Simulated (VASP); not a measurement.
Write the native input for VASP 6.6.1 that does the following.

```
Task                   : relaxation of cell and atoms
Functional             : PBE
Potentials or basis    : VASP PAW PBE potentials, release 64 (Sr_sv, Cl)
Cutoff                 : 600 eV
k mesh                 : 14 × 14 × 14
Occupations            : gaussian, width 0.1 eV
Spin                   : no spin polarisation
Dipole correction      : no
Further INCAR settings : ALGO = Normal; EDIFF = 1e-07; IBRION = 2; EDIFFG = -0.01; NSW = 100; ISIF = 3
```

The structure of SrCl lies in POSCAR:

```
SrCl
1.0
    3.9681283000      0.0000000000      0.0000000000
    0.0000000000      3.9681283000      0.0000000000
    0.0000000000      0.0000000000      3.9681283000
Sr Cl
1 1
Direct
    0.0000000000      0.0000000000      0.0000000000
    0.5000000000      0.5000000000      0.5000000000
```

The cell was generated, and may not be a known phase.

One way to write it, as run:

INCAR

```
PREC = Accurate
ENCUT = 600
EDIFF = 1E-7
ISMEAR = 0
SIGMA = 0.1
LREAL = F
LASPH = T
NELM = 60
ALGO = Normal
ISIF = 3
LWAVE = F
LCHARG = F
GGA = PE
IBRION = 2
NSW = 100
EDIFFG = -0.01
```

KPOINTS

```
Automatic mesh
0
Gamma
  14 14 14
```

Potentials or basis: VASP PAW PBE potentials, release 64 (Sr_sv, Cl).

Command:

```console
$ cat potpaw_PBE.64/Sr_sv/POTCAR potpaw_PBE.64/Cl/POTCAR > POTCAR
$ mpirun -np 1 vasp_std > vasp.out
```

Results of the run:

The relaxed volume is 29.37 Å³/atom. The relaxed cell is a = 3.887 Å, b = 3.887 Å, c = 3.887 Å, α = 90.00°, β = 90.00°, γ = 90.00°, the space group after relaxing (to 0.1 Å) is Pm-3m (No. 221) and the energy gained by relaxing is 4.0 meV/atom. The ionic steps are 4. The pressure after relaxing is 0.0 GPa and the band gap on the k mesh is zero (an odd number of electrons rules out a gap without spin polarisation).

Caveat: an odd number of electrons without spin polarisation forces a metal; a magnetic or distorted state may lie lower.

It took 74 s on 1 thread of Intel(R) Xeon(R) 6975P-C (Granite Rapids), with other jobs on the host, peak memory 0.28 GiB.
